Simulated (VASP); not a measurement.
# Na in VASP: a series of runs

Aim: see how the results for Na move with the level of theory and the settings. Levels: RPBE, PBEsol, LDA. Tasks: single point.

All numbers are computed with VASP 6.6.1; they aren't measurements. Logs are shortened: lines on timing, memory, paths and dates and some standing lists are left out, and cuts for length are marked.

## Step 1: The cell of the first run

The cell holds a molecule in a box, 1 atom: a = 10.500 Å, b = 11.000 Å, c = 11.500 Å, α = 90.00°, β = 90.00°, γ = 90.00°.

## Step 2: Single point, RPBE, collinear spin

Input file INCAR:

```
SYSTEM = Na
ALGO = Normal
EDIFF = 1E-6
ENCUT = 400
GGA = RP
GGA_COMPAT = .False.
ISIF = 2
ISMEAR = 0
ISPIN = 2
LASPH = .True.
LCHARG = .False.
LORBIT = 11
LREAL = .False.
LWAVE = .False.
MAGMOM = 0.5
NBANDS = 14
NELM = 200
NELMDL = -8
PREC = Accurate
SIGMA = 0.005
```

Input file KPOINTS:

```
k-points
0
Gamma
  1 1 1
  0 0 0
```

Input file POSCAR:

```
Na
1.0
   10.5000000000      0.0000000000      0.0000000000
    0.0000000000     11.0000000000      0.0000000000
    0.0000000000      0.0000000000     11.5000000000
Na
1
Direct
    0.5000000000      0.5045454500      0.5000000000
```

Potentials or basis: VASP PAW PBE potentials, release 64 (Na_pv).

Command:

```bash
$ cat potpaw_PBE.64/Na_pv/POTCAR > POTCAR
$ mpirun -np 1 vasp_gam > vasp.out
```

OUTCAR:

```text
SYSTEM = Na
   EDIFF = 1E-6
   ENCUT = 400
   GGA = RP
   ISIF = 2
   ISMEAR = 0
   ISPIN = 2
   LASPH = .True.
   LORBIT = 11
   LREAL = .False.
   NELM = 200
   NELMDL = -8
   PREC = Accurate

 ion  position               nearest neighbor table
   1  0.500  0.505  0.500-

  LATTYP: Found a simple orthorhombic cell.
 ALAT       =    10.5000000000
 B/A-ratio  =     1.0476190476
 C/A-ratio  =     1.0952380952

  Lattice vectors:

 A1 = (  10.5000000000,   0.0000000000,   0.0000000000)
 A2 = (   0.0000000000,  11.0000000000,   0.0000000000)
 A3 = (   0.0000000000,   0.0000000000,  11.5000000000)

Analysis of symmetry for initial positions (statically):
=====================================================================
 Subroutine PRICEL returns:
 Original cell was already a primitive cell.

 Routine SETGRP: Setting up the symmetry group for a
 simple orthorhombic supercell.

 Subroutine GETGRP returns: Found  8 space group operations
 (whereof  4 operations were pure point group operations)
 out of a pool of  8 trial point group operations.

The static configuration has the point symmetry C_2v.
 The point group associated with its full space group is D_2h.

Analysis of symmetry for dynamics (positions and initial velocities):
=====================================================================
 Subroutine PRICEL returns:
 Original cell was already a primitive cell.

 Routine SETGRP: Setting up the symmetry group for a
 simple orthorhombic supercell.

 Subroutine GETGRP returns: Found  8 space group operations
 (whereof  4 operations were pure point group operations)
 out of a pool of  8 trial point group operations.

The dynamic configuration has the point symmetry C_2v.
 The point group associated with its full space group is D_2h.

Analysis of structural, dynamic, and magnetic symmetry:
=====================================================================
 Subroutine PRICEL returns:
 Original cell was already a primitive cell.

 Routine SETGRP: Setting up the symmetry group for a
 simple orthorhombic supercell.

 Subroutine GETGRP returns: Found  8 space group operations
 (whereof  4 operations were pure point group operations)
 out of a pool of  8 trial point group operations.

The overall configuration has the point symmetry C_2v.
 The point group associated with its full space group is D_2h.

 Subroutine INISYM returns: Found  8 space group operations
 (whereof  4 operations are pure point group operations),
 and found     1 'primitive' translations

----------------------------------------------------------------------------------------

                                     Primitive cell

  volume of cell :    1328.2500

  direct lattice vectors                    reciprocal lattice vectors
    10.500000000  0.000000000  0.000000000     0.095238095  0.000000000  0.000000000
     0.000000000 11.000000000  0.000000000     0.000000000  0.090909091  0.000000000
     0.000000000  0.000000000 11.500000000     0.000000000  0.000000000  0.086956522

  length of vectors
    10.500000000 11.000000000 11.500000000     0.095238095  0.090909091  0.086956522

  position of ions in fractional coordinates (direct lattice)
     0.500000000  0.504545450  0.500000000

  ion indices of the primitive-cell ions
   primitive index   ion index
                 1           1

----------------------------------------------------------------------------------------

 KPOINTS: k-points

Automatic generation of k-mesh.
 Grid dimensions read from file:
 generate k-points for:    1    1    1

 Generating k-lattice:

  Cartesian coordinates                     Fractional coordinates (reciprocal lattice)
     0.095238095  0.000000000  0.000000000     1.000000000  0.000000000  0.000000000
     0.000000000  0.090909091  0.000000000     0.000000000  1.000000000  0.000000000
     0.000000000  0.000000000  0.086956522     0.000000000  0.000000000  1.000000000

  Length of vectors
     0.095238095  0.090909091  0.086956522

  Shift w.r.t. Gamma in fractional coordinates (k-lattice)
     0.000000000  0.000000000  0.000000000

 Subroutine IBZKPT returns following result:
 ===========================================

 Found      1 irreducible k-points:

 Following reciprocal coordinates:
            Coordinates               Weight
  0.000000  0.000000  0.000000      1.000000
   k-points           NKPTS =      1   k-points in BZ     NKDIM =      1   number of bands    NBANDS=     14
   number of dos      NEDOS =    301   number of ions     NIONS =      1
   total plane-waves  NPLWV = 403200
   dimension x,y,z NGX =    70 NGY =   72 NGZ =   80
   dimension x,y,z NGXF=   140 NGYF=  144 NGZF=  160
   ions per type =               1
   NGX,Y,Z   is equivalent  to a cutoff of  11.08, 10.88, 11.56 a.u.
   NGXF,Y,Z  is equivalent  to a cutoff of  22.17, 21.76, 23.13 a.u.
 SYSTEM =  Na
   PREC   = accura    normal or accurate (medium, high low for compatibility)
   ISTART =      0    job   : 0-new  1-cont  2-samecut
   ICHARG =      2    charge: 1-file 2-atom 10-const
   ISPIN  =      2    spin polarized calculation?
   LNONCOLLINEAR =      F non collinear calculations
   LSORBIT =      F    spin-orbit coupling
   LASPH  =      T    aspherical Exc in radial PAW
   ENCUT  =  400.0 eV  29.40 Ry    5.42 a.u.  17.12 17.94 18.75*2*pi/ulx,y,z
   NELM   =    200;   NELMIN=  2; NELMDL= -8     # of ELM steps
   EDIFF  = 0.1E-05   stopping-criterion for ELM
   LREAL  =      F    real-space projection
   EDIFFG = 0.1E-04   stopping-criterion for IOM
   NSW    =      0    number of steps for IOM
   IBRION =     -1    ionic relax: 0-MD 1-quasi-New 2-CG
   NFREE  =      0    steps in history (QN), initial steepest desc. (CG)
   ISIF   =      2    stress and relaxation
   ISYM   =      2    0-nonsym 1-usesym 2-fastsym
   POTIM  = 0.5000    time-step for ionic-motion
   TEBEG  =    0.0;   TEEND  =   0.0 temperature during run
   PSTRESS=    0.0 pullay stress
   NELECT =       7.0000    total number of electrons
   NUPDOWN=      -1.0000    fix difference up-down
   EMIN   =  10.00;   EMAX   =-10.00  energy-range for DOS
   EFERMI =   0.00;   METHOD = LEGACY
   ISMEAR =     0;   SIGMA  =   0.01  broadening in eV -4-tet -1-fermi 0-gaus
   EFERMI_NEDOS =   21; number of points for ismear=-14 and -15
   IALGO  =     38    algorithm
   IMIX   =      4    mixing-type and parameters
     AMIX     =   0.40;   BMIX     =  1.00
     AMIX_MAG =   1.60;   BMIX_MAG =  1.00
  volume/ion in A,a.u.               =    1328.25      8963.47
  Fermi-wavevector in a.u.,A,eV,Ry     =   0.284892  0.538369  1.104299  0.081164
  Thomas-Fermi vector in A             =   1.138136
   LORBIT       =     11    0 simple, 1 ext, 2 COOP (PROOUT), +10 PAW based schemes
   GGA     = RP    functional components
   LHFCALC =     F    Hartree Fock is set to
   AEXX    =    0.0000 exact exchange contribution
   IVDW    =     0    specifies the selected vdW correction
   LEPSILON=     F    determine dielectric tensor
   LRPA    =     F    only Hartree local field effects (RPA)
 spin polarized calculation
 Gauss-broadening in eV      SIGMA  =   0.01
  energy-cutoff  :      400.00
  volume of cell :     1328.25
 maximum number of plane-waves:     12033
 NGX is ok and might be reduce to    70

 number of electron       6.9999993 magnetization       0.9999972

 Free energy of the ion-electron system (eV)
  ---------------------------------------------------
  ext. energy  EPLUGINS =         0.00000000
  ---------------------------------------------------
  free energy    TOTEN  =        -0.18471059 eV

  energy without entropy =       -0.18471059  energy(sigma->0) =       -0.18471059

 E-fermi :  -2.8880     XC(G=0):  -0.6817

 val. band max:       -2.9348404020   @ k =   0.0000   0.0000   0.0000
 cond. band min:      -1.5358681189   @ k =   0.0000   0.0000   0.0000
 fundamental gap:      1.3989722830
 Fermi energy:        -2.8879557928

 spin component 1

 k-point     1 :       0.0000    0.0000    0.0000
  band No.  band energies     occupation
      1     -28.4837      1.00000
      2     -28.4835      1.00000
      3     -28.4833      1.00000
      4      -2.9348      1.00000
      5      -0.8065      0.00000
      6      -0.7757      0.00000
      7      -0.7377      0.00000
      8      -0.4759      0.00000
      9       0.1774      0.00000
     10       0.2578      0.00000
     11       0.9034      0.00000
     12       0.9820      0.00000
     13       1.0165      0.00000
     14       1.0700      0.00000
 Fermi energy:        -2.8879557928

 spin component 2

 k-point     1 :       0.0000    0.0000    0.0000
  band No.  band energies     occupation
      1     -28.4067      1.00000
      2     -28.4066      1.00000
      3     -28.4064      1.00000
      4      -1.5359      0.00000
      5       0.3769      0.00000
      6       0.9042      0.00000
      7       0.9788      0.00000
      8       1.0522      0.00000
      9       1.3294      0.00000
     10       1.5257      0.00000
     11       1.8713      0.00000
     12       1.9202      0.00000
     13       2.0109      0.00000
     14       2.0177      0.00000

------------------------ aborting loop because EDIFF is reached ----------------------------------------

  FORCE on cell =-STRESS in cart. coord.  units (eV):
  Direction    XX          YY          ZZ          XY          YZ          ZX
  --------------------------------------------------------------------------------------
  -------------------------------------------------------------------------------------
  Total       -0.1107186     -0.0925279     -0.0795666      0.0000000      0.0000000      0.0000000
  in kB       -0.1335523     -0.1116101     -0.0959758      0.0000000      0.0000000      0.0000000
  external PRESSURE =      -0.1137127 kB  Pullay stress =       0.0000000 kB

 VOLUME and BASIS-vectors are now :
 -----------------------------------------------------------------------------
  energy-cutoff  :      400.00
  volume of cell :     1328.25
      direct lattice vectors                 reciprocal lattice vectors
    10.500000000  0.000000000  0.000000000     0.095238095  0.000000000  0.000000000
     0.000000000 11.000000000  0.000000000     0.000000000  0.090909091  0.000000000
     0.000000000  0.000000000 11.500000000     0.000000000  0.000000000  0.086956522

 POSITION                                       TOTAL-FORCE (eV/Angst)
 -----------------------------------------------------------------------------------
      5.25000      5.55000      5.75000         0.000000      0.000000      0.000000
 -----------------------------------------------------------------------------------
    total drift:                                0.000000     -0.000044      0.000003

  FREE ENERGIE OF THE ION-ELECTRON SYSTEM (eV)
  ---------------------------------------------------
  free  energy   TOTEN  =        -0.1847105864 eV

  energy  without entropy=       -0.1847105864  energy(sigma->0) =       -0.18471059

 total charge

# of ion       s       p       d       tot
------------------------------------------
    1        0.107   5.938   0.000   6.046

 magnetization (x)

# of ion       s       p       d       tot
------------------------------------------
    1        0.107   0.002   0.000   0.109
```

It took 2.5 min on 1 thread of Intel Xeon 8481C, shared host; peak memory 1.1 GiB.

Results:

```yaml
Free_energy: -0.1847 eV
Gap_between_the_frontier_levels: 1.40 eV
Net_moment: 1.00 μB per cell
Site_moments: Na +0.11 μB
Valence_electrons_inside_the_program's_atomic_spheres: Na 6.05
```

Levels at points of the mesh, in eV from the valence-band top:
Spin up:
```csv
k point,band 2,band 3,band 4,band 5,band 6,band 7
"(0.00, 0.00, 0.00)",-25.55,-25.55,0.00,2.13,2.16,2.20
```
Spin down:
```tsv
k point	band 1	band 2	band 3	band 4	band 5	band 6
(0.00, 0.00, 0.00)	-25.47	-25.47	-25.47	1.40	3.31	3.84
```

Caveat: the PAW data sets were made with another functional, which shifts forces and pressure a little.

## Step 3: Single point, PBEsol, collinear spin

Input file INCAR:

```
ALGO = Normal ; EDIFF = 1E-6
ENCUT = 400 ; GGA = PS
GGA_COMPAT = False ; ISIF = 2
ISMEAR = 0 ; ISPIN = 2
LASPH = True ; LCHARG = False
LORBIT = 11 ; LREAL = False
LWAVE = False ; MAGMOM = 0.5
NBANDS = 14 ; NELM = 200
NELMDL = -8 ; PREC = Accurate
SIGMA = 0.005
```

Input file KPOINTS:

```
k-points
0
Gamma
  1 1 1
```

POSCAR is that of step 2.

Potentials or basis: VASP PAW PBE potentials, release 64 (Na_pv).

Command:

```bash
$ cat potpaw_PBE.64/Na_pv/POTCAR > POTCAR
$ mpirun -np 1 vasp_gam > vasp.out
```

Run time: 2.5 min. Hardware: 1 thread of Intel Xeon 8481C, shared host; peak memory 1.1 GiB.

Results (log left out):

| Item | Value |
| --- | --- |
| Free energy | -0.2570 eV |
| Gap between the frontier levels | 1.60 eV |
| Net moment | 1.00 μB per cell |
| Site moments | Na +0.11 μB |
| Valence electrons inside the program's atomic spheres | Na 6.05 |

Levels at points of the mesh, in eV from the valence-band top:
Spin up:
| k point | band 1 | band 2 | band 3 | band 4 | band 5 | band 6 | band 7 | band 8 | band 9 |
| --- | --- | --- | --- | --- | --- | --- | --- | --- | --- |
| (0.00, 0.00, 0.00) | -25.50 | -25.50 | -25.50 | 0.00 | 2.17 | 2.20 | 2.23 | 2.60 | 3.28 |
Spin down:
| k point | band 1 | band 2 | band 3 | band 4 | band 5 | band 6 | band 7 |
| --- | --- | --- | --- | --- | --- | --- | --- |
| (0.00, 0.00, 0.00) | -25.43 | -25.43 | -25.43 | 1.60 | 3.34 | 3.93 | 4.02 |

Caveat: the PAW data sets were made with another functional, which shifts forces and pressure a little.

## Step 4: Single point, LDA, collinear spin

Input file INCAR:

```
SYSTEM = Na
PREC     = Accurate       ! precision mode
ENCUT    = 400            ! plane-wave cutoff, eV
EDIFF    = 1E-6           ! SCF threshold, eV
ISMEAR   = 0              ! smearing method
SIGMA    = 0.005          ! smearing width, eV
LREAL    = .False.        ! projectors in reciprocal space
LASPH    = .True.         ! aspherical terms in the spheres
NELM     = 200            ! most SCF steps
ALGO     = Normal         ! electronic algorithm
ISIF     = 2              ! what is computed and relaxed
LWAVE    = .False.        ! write WAVECAR
LCHARG   = .True.         ! write CHGCAR
ISPIN    = 2              ! spin polarisation
MAGMOM   = 0.5            ! initial moments
LORBIT   = 11             ! projections on sites
LELF     = .True.         ! ELF
LVHAR    = .True.       
NBANDS   = 14             ! bands
GGA_COMPAT= .False.      
NELMDL   = -8
```

Input file KPOINTS:

```
regular mesh
0
Gamma
  1 1 1
  0 0 0
```

POSCAR is that of step 3.

Potentials or basis: VASP PAW LDA potentials, release 64 (Na_pv).

Command:

```bash
$ cat potpaw_LDA.64/Na_pv/POTCAR > POTCAR
$ mpirun -np 1 vasp_gam > vasp.out
```

Run time: 80 s. Hardware: 1 thread of Intel Xeon 8481C, shared host; peak memory 0.64 GiB.

Results (log left out):

- Free energy: -0.2092 eV
- Gap between the frontier levels: 0.98 eV
- Net moment: 1.00 μB per cell
- Site moments: Na +0.12 μB
- Valence electrons inside the program's atomic spheres: Na 6.06

Levels at points of the mesh, in eV from the valence-band top:
Spin up:
```
           k point  band 1  band 2  band 3  band 4  band 5  band 6  band 7  band 8  band 9
(0.00, 0.00, 0.00)  -25.66  -25.66  -25.66    0.00    2.21    2.24    2.27    2.72    3.37
```
Spin down:
```tsv
k point	band 1	band 2	band 3	band 4	band 5	band 6
(0.00, 0.00, 0.00)	-25.59	-25.59	-25.59	0.98	2.90	2.91
```

## Step 5: Overview

| level | potentials or basis | gap on the mesh (eV) | moment (μB) |
| --- | --- | --- | --- |
| RPBE | VASP PAW PBE potentials, release 64 (Na_pv) | 1.40 | 1.00 |
| PBEsol | VASP PAW PBE potentials, release 64 (Na_pv) | 1.60 | 1.00 |
| LDA | VASP PAW LDA potentials, release 64 (Na_pv) | 0.98 | 1.00 |

Alike in all rows: task single point; spin collinear; cell as given; k mesh 1 × 1 × 1; cutoff (eV) 400; smearing gaussian 0.005 eV.

Caveats: the PAW data sets were made with another functional, which shifts forces and pressure a little (at least some runs).

Total energies depend on the potentials used, so only differences within one code and one set of settings carry meaning.
